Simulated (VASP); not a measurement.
# SrNb (R-3m) in VASP: relaxation of cell and atoms with PBE

Aim: the relaxation of cell and atoms of SrNb with PBE.

All numbers are computed with VASP 6.6.1; they aren't measurements. Logs are shortened: lines on timing, memory, paths and dates and some standing lists are left out, and cuts for length are marked.

## Step 1: The cell of the first run

The structure is trigonal, space group R-3m (No. 166). Conventional cell: a = 4.016 Å, b = 4.016 Å, c = 12.130 Å, α = 90.00°, β = 90.00°, γ = 120.00°. Within 4.1 Å of Sr (site symmetry -3m) lie 6 Nb at 3.08 Å and 6 Sr at 4.02 Å. Within 4.1 Å of Nb (site symmetry -3m) lie 6 Sr at 3.08 Å and 6 Nb at 4.02 Å.

The cell was generated, and may not be a known phase.

## Step 2: Relaxation of cell and atoms, PBE

INCAR

```
PREC = Accurate ; ENCUT = 500
EDIFF = 1E-7 ; ISMEAR = 0
SIGMA = 0.2 ; LREAL = False
LASPH = True ; NELM = 120
ALGO = Normal ; ISIF = 3
LWAVE = False ; LCHARG = False
GGA = PE ; IBRION = 2
NSW = 36 ; EDIFFG = -0.08
GGA_COMPAT = False ; NELMIN = 4
```

KPOINTS

```
Automatic mesh
0
Gamma
  6 6 6
```

POSCAR

```
SrNb
1.0
    2.0079697400      1.1593018700      4.0433162600
   -2.0079697400      1.1593018700      4.0433162600
    0.0000000000     -2.3186037400      4.0433162600
Sr Nb
1 1
Direct
    0.0000000000      0.0000000000      0.0000000000
    0.5000000000      0.5000000000      0.5000000000
```

Potentials or basis: VASP PAW PBE potentials, release 64 (Sr_sv, Nb_sv).

Started as:

```bash
$ cat potpaw_PBE.64/Sr_sv/POTCAR potpaw_PBE.64/Nb_sv/POTCAR > POTCAR
$ mpirun -np 1 vasp_std > vasp.out
```

OUTCAR:

```text
PREC = Accurate
   ENCUT = 500
   EDIFF = 1E-7
   ISMEAR = 0
   LREAL = False
   LASPH = True
   NELM = 120
   ISIF = 3
   GGA = PE
   IBRION = 2
   NSW = 36
   EDIFFG = -0.08
   NELMIN = 4

 ion  position               nearest neighbor table
   1  0.000  0.000  0.000-   2 3.08   2 3.08   2 3.08   2 3.08   2 3.08   2 3.08
   2  0.500  0.500  0.500-   1 3.08   1 3.08   1 3.08   1 3.08   1 3.08   1 3.08

  LATTYP: Found a trigonal (rhomboedric) cell.
 ALAT       =     4.6609365669
 COS(alpha) =     0.6288085721

  Lattice vectors:

 A1 = (   2.0079697400,   1.1593018700,   4.0433162600)
 A2 = (  -2.0079697400,   1.1593018700,   4.0433162600)
 A3 = (   0.0000000000,  -2.3186037400,   4.0433162600)

Analysis of symmetry for initial positions (statically):
=====================================================================
 Subroutine PRICEL returns:
 Original cell was already a primitive cell.

 Routine SETGRP: Setting up the symmetry group for a
 trigonal (rhombohedral) supercell.

 Subroutine GETGRP returns: Found 12 space group operations
 (whereof 12 operations were pure point group operations)
 out of a pool of 12 trial point group operations.

The static configuration has the point symmetry D_3d.

Analysis of symmetry for dynamics (positions and initial velocities):
=====================================================================
 Subroutine PRICEL returns:
 Original cell was already a primitive cell.

 Routine SETGRP: Setting up the symmetry group for a
 trigonal (rhombohedral) supercell.

 Subroutine GETGRP returns: Found 12 space group operations
 (whereof 12 operations were pure point group operations)
 out of a pool of 12 trial point group operations.

The dynamic configuration has the point symmetry D_3d.

 Subroutine INISYM returns: Found 12 space group operations
 (whereof 12 operations are pure point group operations),
 and found     1 'primitive' translations

----------------------------------------------------------------------------------------

                                     Primitive cell

  volume of cell :      56.4732

  direct lattice vectors                    reciprocal lattice vectors
     2.007969740  1.159301870  4.043316260     0.249007737  0.143764684  0.082440579
    -2.007969740  1.159301870  4.043316260    -0.249007737  0.143764684  0.082440579
     0.000000000 -2.318603740  4.043316260     0.000000000 -0.287529367  0.082440579
[... 83 lines left out ...]
   NELM   =    120;   NELMIN=  4; NELMDL= -5     # of ELM steps
   EDIFF  = 0.1E-06   stopping-criterion for ELM
   LREAL  =      F    real-space projection
   EDIFFG = -.8E-01   stopping-criterion for IOM
   NSW    =     36    number of steps for IOM
   IBRION =      2    ionic relax: 0-MD 1-quasi-New 2-CG
   NFREE  =      1    steps in history (QN), initial steepest desc. (CG)
   ISIF   =      3    stress and relaxation
   ISYM   =      2    0-nonsym 1-usesym 2-fastsym
   POTIM  = 0.5000    time-step for ionic-motion
   TEBEG  =    0.0;   TEEND  =   0.0 temperature during run
   PSTRESS=    0.0 pullay stress
   NELECT =      23.0000    total number of electrons
   NUPDOWN=      -1.0000    fix difference up-down
   EMIN   =  10.00;   EMAX   =-10.00  energy-range for DOS
   EFERMI =   0.00;   METHOD = LEGACY
   ISMEAR =     0;   SIGMA  =   0.20  broadening in eV -4-tet -1-fermi 0-gaus
   EFERMI_NEDOS =   21; number of points for ismear=-14 and -15
   IALGO  =     38    algorithm
   IMIX   =      4    mixing-type and parameters
     AMIX     =   0.40;   BMIX     =  1.00
     AMIX_MAG =   1.60;   BMIX_MAG =  1.00
  volume/ion in A,a.u.               =      28.24       190.55
  Fermi-wavevector in a.u.,A,eV,Ry     =   1.213491  2.293165 20.035400  1.472560
  Thomas-Fermi vector in A             =   2.348941
   LORBIT       =      0    0 simple, 1 ext, 2 COOP (PROOUT), +10 PAW based schemes
   GGA     = PE    functional components
   LHFCALC =     F    Hartree Fock is set to
   AEXX    =    0.0000 exact exchange contribution
   IVDW    =     0    specifies the selected vdW correction
   LEPSILON=     F    determine dielectric tensor
   LRPA    =     F    only Hartree local field effects (RPA)
 conjugate gradient relaxation of ions
 non-spin polarized calculation
 Gauss-broadening in eV      SIGMA  =   0.20
  energy-cutoff  :      500.00
  volume of cell :       56.47
 maximum number of plane-waves:      1479
 NGX is ok and might be reduce to    36

--------------------------------------- Ionic step        1  -------------------------------------------

 number of electron      23.0000000 magnetization

 Free energy of the ion-electron system (eV)
  ---------------------------------------------------
  ext. energy  EPLUGINS =         0.00000000
  ---------------------------------------------------
  free energy    TOTEN  =        -7.75985660 eV

  energy without entropy =       -7.64208662  energy(sigma->0) =       -7.70097161

------------------------ aborting loop because EDIFF is reached ----------------------------------------

  FORCE on cell =-STRESS in cart. coord.  units (eV):
  Direction    XX          YY          ZZ          XY          YZ          ZX
  --------------------------------------------------------------------------------------
  -------------------------------------------------------------------------------------
  Total       -0.6321760     -0.6321760      3.9332321      0.0000000      0.0000000      0.0000000
  in kB      -17.9351884    -17.9351884    111.5880007      0.0000000      0.0000000      0.0000000
  external PRESSURE =      25.2392080 kB  Pullay stress =       0.0000000 kB
[... 962 lines left out ...]
      4     -26.2583      2.00000
      5     -26.1994      2.00000
      6     -13.2712      2.00000
      7     -12.6151      2.00000
      8     -12.3157      2.00000
      9       3.2857      2.00000
     10       3.5431      2.00000
     11       4.1229      2.00000
     12       4.9607      0.74964
     13       5.4937      0.00004
     14       6.4567      0.00000
     15       7.2160      0.00000

 [... further k-points ...]

[... ionic steps 4 to 10 ...]

--------------------------------------- Ionic step       11  -------------------------------------------

 number of electron      23.0000002 magnetization

------------------------ aborting loop because EDIFF is reached ----------------------------------------
[... 67 lines left out ...]
--------------------------------------- Ionic step       13  -------------------------------------------

 number of electron      23.0000001 magnetization

 Free energy of the ion-electron system (eV)
  ---------------------------------------------------
  ext. energy  EPLUGINS =         0.00000000
  ---------------------------------------------------
  free energy    TOTEN  =        -9.57077328 eV

  energy without entropy =       -9.49813009  energy(sigma->0) =       -9.53445168

 E-fermi :   5.8138     XC(G=0): -10.2958

 val. band max:        5.8036805741   @ k =   0.5000   0.3333   0.3333
 cond. band min:       5.8334697624   @ k =   0.3333   0.3333   0.1667
 fundamental gap:      0.0297891883
 Fermi energy:         5.8138268090
[... 461 lines left out ...]
  FREE ENERGIE OF THE ION-ELECTRON SYSTEM (eV)
  ---------------------------------------------------
  free  energy   TOTEN  =        -9.5707732793 eV

  energy  without entropy=       -9.4981300881  energy(sigma->0) =       -9.53445168

 reached required accuracy - stopping structural energy minimisation
```

OSZICAR:

```text
N       E                     dE             d eps       ncg     rms          rms(c)
DAV:   1     0.194800072659E+03    0.19480E+03   -0.12291E+04   960   0.142E+03
DAV:   2     0.414116847457E+01   -0.19066E+03   -0.18887E+03  1256   0.461E+02
DAV:   3    -0.821072418605E+01   -0.12352E+02   -0.12207E+02  1839   0.826E+01
DAV:   4    -0.861985515540E+01   -0.40913E+00   -0.40702E+00  1279   0.138E+01
[... 167 lines left out ...]
DAV:   5    -0.957078336336E+01    0.17895E-04   -0.16719E-04  1456   0.670E-02    0.413E-02
DAV:   6    -0.957077533901E+01    0.80243E-05   -0.58631E-05  1573   0.513E-02    0.135E-02
DAV:   7    -0.957077374120E+01    0.15978E-05   -0.46756E-06  1400   0.170E-02    0.369E-03
DAV:   8    -0.957077333026E+01    0.41094E-06   -0.57565E-07  1229   0.605E-03    0.116E-03
DAV:   9    -0.957077327930E+01    0.50964E-07   -0.34420E-08   676   0.190E-03
  13 F= -.95707733E+01 E0= -.95344517E+01  d E =-.149987E-02
```

It took 8.5 min on 1 thread of Intel Xeon 8481C, shared host; peak memory 0.23 GiB.

What came out:

| Property | Result |
| --- | --- |
| Free energy | -9.5708 eV |
| Relaxed volume | 26.33 Å³/atom |
| Relaxed cell | a = 6.055 Å, b = 6.055 Å, c = 6.055 Å, α = 31.14°, β = 31.14°, γ = 31.14° |
| Space group after relaxing (to 0.1 Å) | R-3m (No. 166) |
| Energy gained by relaxing | 905.5 meV/atom |
| Ionic steps | 13 |
| Pressure after relaxing | -0.1 GPa |
| Band gap on the k mesh | zero (an odd number of electrons rules out a gap without spin polarisation) |

Step by step:
```csv
step,energy change (eV),largest force (eV/Å),pressure (GPa),volume (Å³)
1,0.0000,0.0000,2.52,56.47
2,-0.3943,0.0000,-0.58,59.96
3,-1.1444,0.0000,-6.99,68.69
4,-1.3384,0.0000,-7.43,67.01
5,-1.4544,0.0000,-7.71,65.25
6,-1.4425,0.0000,-7.88,61.23
7,-1.4873,0.0000,-7.79,64.16
8,-1.6878,0.0000,-5.35,59.26
9,-1.8035,0.0000,-1.38,53.87
10,-1.8094,0.0000,0.11,52.32
11,-1.8094,0.0000,-0.12,52.54
12,-1.8102,0.0000,-0.12,52.58
13,-1.8109,0.0000,-0.13,52.67
```

Final structure:
```cif
data_structure
_symmetry_space_group_name_H-M 'P 1'
_symmetry_Int_Tables_number 1
_cell_length_a 6.0549
_cell_length_b 6.0549
_cell_length_c 6.0549
_cell_angle_alpha 31.138
_cell_angle_beta 31.138
_cell_angle_gamma 31.138
_cell_volume 52.67
loop_
_atom_site_label
_atom_site_type_symbol
_atom_site_fract_x
_atom_site_fract_y
_atom_site_fract_z
_atom_site_occupancy
Sr1 Sr 0.00000 0.00000 0.00000 1
Nb1 Nb 0.50000 0.50000 0.50000 1
```

Caveat: a cell axis changed by over 15 % at a fixed basis, so the end point is rough.

The gap in the log of VASP goes by the Fermi energy; the results here count the filled bands.